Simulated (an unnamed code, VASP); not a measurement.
**YAlC6N6 in VASP and in the unnamed code**

File INCAR:

```
ALGO = Normal ; EDIFF = 1E-6
ENCUT = 520 ; GGA = PE
ISIF = 2 ; ISMEAR = 0
LASPH = True ; LCHARG = False
LREAL = False ; LWAVE = False
NBANDS = 47 ; NELM = 100
PREC = Accurate ; SIGMA = 0.1
```

File KPOINTS:

```
k-points
0
Gamma
  4 4 4
```

File POSCAR:

```
YAlC6N6
1.0
    0.0000000000      5.2385000000      5.2385000000
    5.2385000000      0.0000000000      5.2385000000
    5.2385000000      5.2385000000      0.0000000000
Y Al C N
1 1 6 6
Direct
    0.0000000000      0.0000000000      0.0000000000
    0.5000000000      0.5000000000      0.5000000000
    0.7989882600      0.2010117400      0.2010117400
    0.2010117400      0.7989882600      0.2010117400
    0.2010117400      0.2010117400      0.7989882600
    0.2010117400      0.7989882600      0.7989882600
    0.7989882600      0.2010117400      0.7989882600
    0.7989882600      0.7989882600      0.2010117400
    0.6873150700      0.3126849300      0.3126849300
    0.3126849300      0.6873150700      0.3126849300
    0.3126849300      0.3126849300      0.6873150700
    0.3126849300      0.6873150700      0.6873150700
    0.6873150700      0.3126849300      0.6873150700
    0.6873150700      0.6873150700      0.3126849300
```

Input for the unnamed code:

```yaml
crystal:
  lattice:
    - [0.0, 5.2385, 5.2385]
    - [5.2385, 0.0, 5.2385]
    - [5.2385, 5.2385, 0.0]
  atoms:
    - { symbol: "Y", position: [0.0, 0.0, 0.0] }
    - { symbol: Al, position: [0.5, 0.5, 0.5] }
    - { symbol: C, position: [0.79898826, 0.20101174, 0.20101174] }
    - { symbol: C, position: [0.20101174, 0.79898826, 0.20101174] }
    - { symbol: C, position: [0.20101174, 0.20101174, 0.79898826] }
    - { symbol: C, position: [0.20101174, 0.79898826, 0.79898826] }
    - { symbol: C, position: [0.79898826, 0.20101174, 0.79898826] }
    - { symbol: C, position: [0.79898826, 0.79898826, 0.20101174] }
    - { symbol: "N", position: [0.68731507, 0.31268493, 0.31268493] }
    - { symbol: "N", position: [0.31268493, 0.68731507, 0.31268493] }
    - { symbol: "N", position: [0.31268493, 0.31268493, 0.68731507] }
    - { symbol: "N", position: [0.31268493, 0.68731507, 0.68731507] }
    - { symbol: "N", position: [0.68731507, 0.31268493, 0.68731507] }
    - { symbol: "N", position: [0.68731507, 0.68731507, 0.31268493] }
basis:
  ecutwfc: 420
kpoints:
  mp_grid: { grid: [4, 4, 4] }
hamiltonian:
  xc: pbe
scf:
  occupations: { method: gaussian, width: 0.1 }
  lower_state_search: "off"
output:
  forces: true
  stress: true
  eigenvalues: true
```

Alike in both runs: task single point; functional PBE; k mesh 4 × 4 × 4; occupations gaussian, width 0.1 eV; no spin polarisation.

|  | VASP | unnamed code |
| --- | --- | --- |
| version | VASP 6.6.1 | unnamed code |
| potentials or method | VASP PAW PBE potentials, release 64 (Y_sv, Al, C, N) | scalar-relativistic, plane waves, PAW |
| plane-wave cutoff (eV) | 520 | 420 |
| valence electrons in the cell | 68 | 68 |

|  | VASP | unnamed code | unnamed code less VASP |
| --- | --- | --- | --- |
| gap on the k mesh at the Fermi level (eV) | 3.12 | 3.11 | -0.001 |
| least direct gap on the mesh (eV) | 3.13 | 3.13 | -0.001 |
| pressure (GPa) | 14.9 | 14.7 | -0.21 |
| rms of the force components (eV/Å) | 2.217 | 2.382 | +0.1646 |

Atom by atom the forces differ by 0.218 eV/Å (rms over components).

Noted on VASP's run: the standard files for N, O and F lose accuracy on very short bonds.

How long it took:

- unnamed code: 3.7 s of wall time on 1 thread of an Intel Xeon 6975P-C (Granite Rapids), started by `dft run input.yaml --threads 1 --pin off --max-ram 2560MiB --backend cpu --events-out ev --progress --plain --runs-dir out`.

Each time is that of a single run on a shared host, so it is rough. A run may also have computed things that aren't shown. The unnamed code was a development build. These times show the scale of the cost.
